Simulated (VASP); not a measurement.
# B (Pm-3m) in VASP: further runs

Runs on B. Level: LDA. Tasks: single point, relaxation of cell and atoms.

All numbers are computed with VASP 6.6.1; they aren't measurements. Logs are shortened: lines on timing, memory, paths and dates and some standing lists are left out, and cuts for length are marked.

**1. The cell of the first run**

The structure is cubic, space group Pm-3m (No. 221). Conventional cell: a = 1.564 Å, b = 1.564 Å, c = 1.564 Å, α = 90.00°, β = 90.00°, γ = 90.00°. Within 2.1 Å of B (site symmetry m-3m) lie 6 B at 1.56 Å.

This isn't the form of B at room conditions, which is rhombohedral.

**2. Single point, LDA**

Input file INCAR:

```
PREC = Accurate ; ENCUT = 500
EDIFF = 1E-6 ; ISMEAR = -1
SIGMA = 0.08 ; LREAL = F
LASPH = T ; NELM = 120
ALGO = Normal ; ISIF = 2
LWAVE = F ; LCHARG = F
GGA = CA ; NBANDS = 8
GGA_COMPAT = F
```

Input file KPOINTS:

```
Automatic mesh
0
Gamma
  23 23 23
```

Input file POSCAR:

```
B
1.0
    1.5638847423      0.0000000000      0.0000000000
    0.0000000000      1.5638847423      0.0000000000
    0.0000000000      0.0000000000      1.5638847423
B
1
Direct
    0.0000000000      0.0000000000      0.0000000000
```

Potentials or basis: VASP PAW LDA potentials, release 64 (B).

Run with:

```bash
cat potpaw_LDA.64/B/POTCAR > POTCAR
mpirun -np 1 vasp_std > vasp.out
```

OUTCAR:

```text
PREC = Accurate
   ENCUT = 500
   EDIFF = 1E-6
   ISMEAR = -1
   LREAL = F
   LASPH = T
   NELM = 120
   ISIF = 2
   GGA = CA

 ion  position               nearest neighbor table
   1  0.000  0.000  0.000-

  LATTYP: Found a simple cubic cell.
 ALAT       =     1.5638847423

  Lattice vectors:

 A1 = (   1.5638847423,   0.0000000000,   0.0000000000)
 A2 = (   0.0000000000,   1.5638847423,   0.0000000000)
 A3 = (   0.0000000000,   0.0000000000,   1.5638847423)

Analysis of symmetry for initial positions (statically):
=====================================================================
 Subroutine PRICEL returns:
 Original cell was already a primitive cell.

 Routine SETGRP: Setting up the symmetry group for a
 simple cubic supercell.

 Subroutine GETGRP returns: Found 48 space group operations
 (whereof 48 operations were pure point group operations)
 out of a pool of 48 trial point group operations.

The static configuration has the point symmetry O_h .

Analysis of symmetry for dynamics (positions and initial velocities):
=====================================================================
 Subroutine PRICEL returns:
 Original cell was already a primitive cell.

 Routine SETGRP: Setting up the symmetry group for a
 simple cubic supercell.

 Subroutine GETGRP returns: Found 48 space group operations
 (whereof 48 operations were pure point group operations)
 out of a pool of 48 trial point group operations.

The dynamic configuration has the point symmetry O_h .

 Subroutine INISYM returns: Found 48 space group operations
 (whereof 48 operations are pure point group operations),
 and found     1 'primitive' translations

----------------------------------------------------------------------------------------

                                     Primitive cell

  volume of cell :       3.8248

  direct lattice vectors                    reciprocal lattice vectors
     1.563884742  0.000000000  0.000000000     0.639433312  0.000000000  0.000000000
     0.000000000  1.563884742  0.000000000     0.000000000  0.639433312  0.000000000
     0.000000000  0.000000000  1.563884742     0.000000000  0.000000000  0.639433312

  length of vectors
     1.563884742  1.563884742  1.563884742     0.639433312  0.639433312  0.639433312

  position of ions in fractional coordinates (direct lattice)
     0.000000000  0.000000000  0.000000000

  ion indices of the primitive-cell ions
   primitive index   ion index
                 1           1

----------------------------------------------------------------------------------------

 KPOINTS: Automatic mesh

Automatic generation of k-mesh.
 Grid dimensions read from file:
 generate k-points for:   23   23   23

 Generating k-lattice:

  Cartesian coordinates                     Fractional coordinates (reciprocal lattice)
     0.027801448  0.000000000  0.000000000     0.043478261  0.000000000  0.000000000
     0.000000000  0.027801448  0.000000000     0.000000000  0.043478261  0.000000000
     0.000000000  0.000000000  0.027801448     0.000000000  0.000000000  0.043478261

  Length of vectors
     0.027801448  0.027801448  0.027801448

  Shift w.r.t. Gamma in fractional coordinates (k-lattice)
     0.000000000  0.000000000  0.000000000

 Subroutine IBZKPT returns following result:
 ===========================================

 Found    364 irreducible k-points:

 Following reciprocal coordinates:
            Coordinates               Weight
  0.000000  0.000000  0.000000      1.000000
  0.043478  0.000000  0.000000      6.000000
  0.086957  0.000000  0.000000      6.000000
  0.130435  0.000000  0.000000      6.000000
  0.173913  0.000000  0.000000      6.000000
  0.217391  0.000000  0.000000      6.000000
[... 16 lines left out ...]
  0.478261  0.043478  0.000000     24.000000
  0.086957  0.086957  0.000000     12.000000
 [... further k-points ...]
   k-points           NKPTS =    364   k-points in BZ     NKDIM =    364   number of bands    NBANDS=      8
   number of dos      NEDOS =    301   number of ions     NIONS =      1
   total plane-waves  NPLWV =   1728
   dimension x,y,z NGX =    12 NGY =   12 NGZ =   12
   dimension x,y,z NGXF=    24 NGYF=   24 NGZF=   24
   ions per type =               1
   NGX,Y,Z   is equivalent  to a cutoff of  12.76, 12.76, 12.76 a.u.
   NGXF,Y,Z  is equivalent  to a cutoff of  25.51, 25.51, 25.51 a.u.
 SYSTEM =  unknown system
   PREC   = accura    normal or accurate (medium, high low for compatibility)
   ISTART =      0    job   : 0-new  1-cont  2-samecut
   ICHARG =      2    charge: 1-file 2-atom 10-const
   ISPIN  =      1    spin polarized calculation?
   LNONCOLLINEAR =      F non collinear calculations
   LSORBIT =      F    spin-orbit coupling
   LASPH  =      T    aspherical Exc in radial PAW
   ENCUT  =  500.0 eV  36.75 Ry    6.06 a.u.   2.85  2.85  2.85*2*pi/ulx,y,z
   NELM   =    120;   NELMIN=  2; NELMDL= -5     # of ELM steps
   EDIFF  = 0.1E-05   stopping-criterion for ELM
   LREAL  =      F    real-space projection
   EDIFFG = 0.1E-04   stopping-criterion for IOM
   NSW    =      0    number of steps for IOM
   IBRION =     -1    ionic relax: 0-MD 1-quasi-New 2-CG
   NFREE  =      0    steps in history (QN), initial steepest desc. (CG)
   ISIF   =      2    stress and relaxation
   ISYM   =      2    0-nonsym 1-usesym 2-fastsym
   POTIM  = 0.5000    time-step for ionic-motion
   TEBEG  =    0.0;   TEEND  =   0.0 temperature during run
   PSTRESS=    0.0 pullay stress
   NELECT =       3.0000    total number of electrons
   NUPDOWN=      -1.0000    fix difference up-down
   EMIN   =  10.00;   EMAX   =-10.00  energy-range for DOS
   EFERMI =   0.00;   METHOD = LEGACY
   ISMEAR =    -1;   SIGMA  =   0.08  broadening in eV -4-tet -1-fermi 0-gaus
   EFERMI_NEDOS =   21; number of points for ismear=-14 and -15
   IALGO  =     38    algorithm
   IMIX   =      4    mixing-type and parameters
     AMIX     =   0.40;   BMIX     =  1.00
     AMIX_MAG =   1.60;   BMIX_MAG =  1.00
  volume/ion in A,a.u.               =       3.82        25.81
  Fermi-wavevector in a.u.,A,eV,Ry     =   1.509769  2.853050 31.013153  2.279402
  Thomas-Fermi vector in A             =   2.620047
   LORBIT       =      0    0 simple, 1 ext, 2 COOP (PROOUT), +10 PAW based schemes
   GGA     = CA    functional components
   LHFCALC =     F    Hartree Fock is set to
   AEXX    =    0.0000 exact exchange contribution
   IVDW    =     0    specifies the selected vdW correction
   LEPSILON=     F    determine dielectric tensor
   LRPA    =     F    only Hartree local field effects (RPA)
 non-spin polarized calculation
  energy-cutoff  :      500.00
  volume of cell :        3.82
 maximum number of plane-waves:       102
 NGX is ok and might be reduce to    12

 number of electron       3.0000000 magnetization

 Free energy of the ion-electron system (eV)
  ---------------------------------------------------
  ext. energy  EPLUGINS =         0.00000000
  ---------------------------------------------------
  free energy    TOTEN  =        -4.50003373 eV

  energy without entropy =       -4.49362789  energy(sigma->0) =       -4.49683081

 E-fermi :  14.0550     XC(G=0): -14.8821

 val. band max:       14.0508766446   @ k =   0.4783   0.4348   0.2609
 cond. band min:      14.0862747980   @ k =   0.4783   0.3913   0.3478
 fundamental gap:      0.0353981535
 Fermi energy:        14.0550147389

 k-point     1 :       0.0000    0.0000    0.0000
  band No.  band energies     occupation
      1      -7.6128      2.00000
      2      35.0074      0.00000
      3      35.0074      0.00000
      4      35.0074      0.00000
      5      46.8555      0.00000
      6      46.8555      0.00000
      7      65.5575      0.00000
      8      91.7326      0.00000

 k-point     2 :       0.0435    0.0000    0.0000
  band No.  band energies     occupation
      1      -7.5311      2.00000
      2      33.7505      0.00000
      3      35.0959      0.00000
      4      35.0959      0.00000
      5      46.9674      0.00000
      6      48.2831      0.00000
      7      65.3885      0.00000
      8      90.8738      0.00000

 k-point     3 :       0.0870    0.0000    0.0000
  band No.  band energies     occupation
      1      -7.2863      2.00000
      2      30.9964      0.00000
      3      35.3592      0.00000
      4      35.3592      0.00000
      5      47.3004      0.00000
      6      51.5285      0.00000
      7      64.9167      0.00000
      8      88.5296      0.00000

 k-point     4 :       0.1304    0.0000    0.0000
  band No.  band energies     occupation
      1      -6.8796      2.00000
      2      27.8168      0.00000
      3      35.7915      0.00000
      4      35.7915      0.00000
      5      47.8538      0.00000
      6      55.4324      0.00000
      7      64.2701      0.00000
      8      85.3224      0.00000

 k-point     5 :       0.1739    0.0000    0.0000
  band No.  band energies     occupation
      1      -6.3135      2.00000
      2      24.6009      0.00000
      3      36.3821      0.00000
      4      36.3821      0.00000
      5      48.6249      0.00000
      6      59.1795      0.00000
      7      63.9175      0.00000
      8      81.8134      0.00000
[... 177 lines left out ...]
 k-point    22 :       0.4348    0.0435    0.0000
  band No.  band energies     occupation
      1      -0.2358      2.00000
      2       9.2701      2.00000
      3      40.6652      0.00000
      4      41.4451      0.00000
      5      55.8546      0.00000
      6      57.7102      0.00000
      7      64.6511      0.00000
      8      65.7144      0.00000

 k-point    23 :       0.4783    0.0435    0.0000
  band No.  band energies     occupation
      1       0.5190      2.00000
      2       8.1641      2.00000
      3      41.0885      0.00000
      4      41.8275      0.00000
      5      55.4658      0.00000
      6      58.8198      0.00000
      7      63.5702      0.00000
      8      64.8974      0.00000

 k-point    24 :       0.0870    0.0870    0.0000
  band No.  band energies     occupation
      1      -6.9574      2.00000
      2      29.9126      0.00000
      3      33.0869      0.00000
      4      35.7097      0.00000
      5      50.0698      0.00000
      6      53.5721      0.00000
      7      64.0972      0.00000
      8      85.7288      0.00000

 [... further k-points ...]

------------------------ aborting loop because EDIFF is reached ----------------------------------------

  FORCE on cell =-STRESS in cart. coord.  units (eV):
  Direction    XX          YY          ZZ          XY          YZ          ZX
  --------------------------------------------------------------------------------------
  -------------------------------------------------------------------------------------
  Total        7.9242359      7.9242359      7.9242359      0.0000000     -0.0000000      0.0000000
  in kB     3319.3553652   3319.3553652   3319.3553652      0.0000000     -0.0000000      0.0000000
  external PRESSURE =    3319.3553652 kB  Pullay stress =       0.0000000 kB

 VOLUME and BASIS-vectors are now :
 -----------------------------------------------------------------------------
  energy-cutoff  :      500.00
  volume of cell :        3.82
      direct lattice vectors                 reciprocal lattice vectors
     1.563884742  0.000000000  0.000000000     0.639433312  0.000000000  0.000000000
     0.000000000  1.563884742  0.000000000     0.000000000  0.639433312  0.000000000
     0.000000000  0.000000000  1.563884742     0.000000000  0.000000000  0.639433312

 POSITION                                       TOTAL-FORCE (eV/Angst)
 -----------------------------------------------------------------------------------
      0.00000      0.00000      0.00000         0.000000      0.000000      0.000000
 -----------------------------------------------------------------------------------
    total drift:                               -0.000000      0.000000     -0.000000

  FREE ENERGIE OF THE ION-ELECTRON SYSTEM (eV)
  ---------------------------------------------------
  free  energy   TOTEN  =        -4.5000337320 eV

  energy  without entropy=       -4.4936278874  energy(sigma->0) =       -4.49683081
```

Run time: 3.2 s. Hardware: 1 thread of Intel Xeon 8481C, shared host; peak memory 0.11 GiB.

Results:

```yaml
Free_energy: -4.5000 eV
Pressure: 331.9 GPa
Band_gap_on_the_k_mesh: zero (an odd number of electrons rules out a gap without spin polarisation)
```

Levels at points of the mesh, in eV from the Fermi level:
```
           k point  band 1  band 2  band 3  band 4  band 5
(0.00, 0.00, 0.00)  -21.67   20.95   20.95   20.95   32.80
```

Caveat: the cell stands under pressure; an odd number of electrons without spin polarisation forces a metal; a magnetic or distorted state may lie lower.

**3. Relaxation of cell and atoms, LDA, target pressure 330 GPa, at which the enthalpy is minimised**

Input file INCAR:

```
PREC     = Accurate       # precision mode
ENCUT    = 500            # plane-wave cutoff, eV
EDIFF    = 1E-7           # SCF threshold, eV
ISMEAR   = -1             # smearing method
SIGMA    = 0.08           # smearing width, eV
LREAL    = F              # projectors in reciprocal space
LASPH    = T              # aspherical terms in the spheres
NELM     = 120            # most SCF steps
ALGO     = Normal         # electronic algorithm
ISIF     = 3              # what is computed and relaxed
LWAVE    = F              # write WAVECAR
LCHARG   = F              # write CHGCAR
GGA      = CA             # functional
IBRION   = 2              # ionic algorithm
NSW      = 32             # ionic steps
EDIFFG   = -0.005         # ionic threshold
PSTRESS  = 3300.0       
GGA_COMPAT= F            
NELMIN   = 4
```

Input file KPOINTS:

```
regular mesh
0
Gamma
  23 23 23
```

POSCAR is that of step 2.

Potentials or basis: VASP PAW LDA potentials, release 64 (B).

Run with:

```bash
cat potpaw_LDA.64/B/POTCAR > POTCAR
mpirun -np 1 vasp_std > vasp.out
```

Run time: 5.4 s. Hardware: 1 thread of Intel Xeon 8481C, shared host; peak memory 0.1 GiB.

The run converged. Its results:

```
Free energy                                                : -4.5130 eV
Relaxed volume                                             : 3.83 Å³/atom
Relaxed cell                                               : a = 1.565 Å, b = 1.565 Å, c = 1.565 Å, α = 90.00°, β = 90.00°, γ = 90.00°
Space group after relaxing (to 0.1 Å)                      : Pm-3m (No. 221)
Energy change on relaxing (the run minimises the enthalpy) : -13.0 meV/atom
Ionic steps                                                : 3
Pressure after relaxing                                    : 330.0 GPa
Band gap on the k mesh                                     : zero (an odd number of electrons rules out a gap without spin polarisation)
```

The path:
```tsv
step	energy change (eV)	largest force (eV/Å)	pressure (GPa)	volume (Å³)
1	0.0000	0.0000	331.94	3.82
2	-0.0525	0.0000	324.08	3.85
3	-0.0130	0.0000	330.00	3.83
```

Final structure:
```
CELL_PARAMETERS angstrom
1.56474 0.00000 0.00000
0.00000 1.56474 0.00000
0.00000 0.00000 1.56474
ATOMIC_POSITIONS crystal
B 0.00000 0.00000 0.00000
```

Levels at points of the mesh, in eV from the Fermi level:
```
           k point  band 1  band 2  band 3  band 4
(0.00, 0.00, 0.00)  -21.65   20.93   20.93   20.93
```

Caveat: the cell is relaxed towards a set pressure, so the run minimises the enthalpy, not the energy; an odd number of electrons without spin polarisation forces a metal; a magnetic or distorted state may lie lower.

The gap in the log of VASP goes by the Fermi energy; the results here count the filled bands.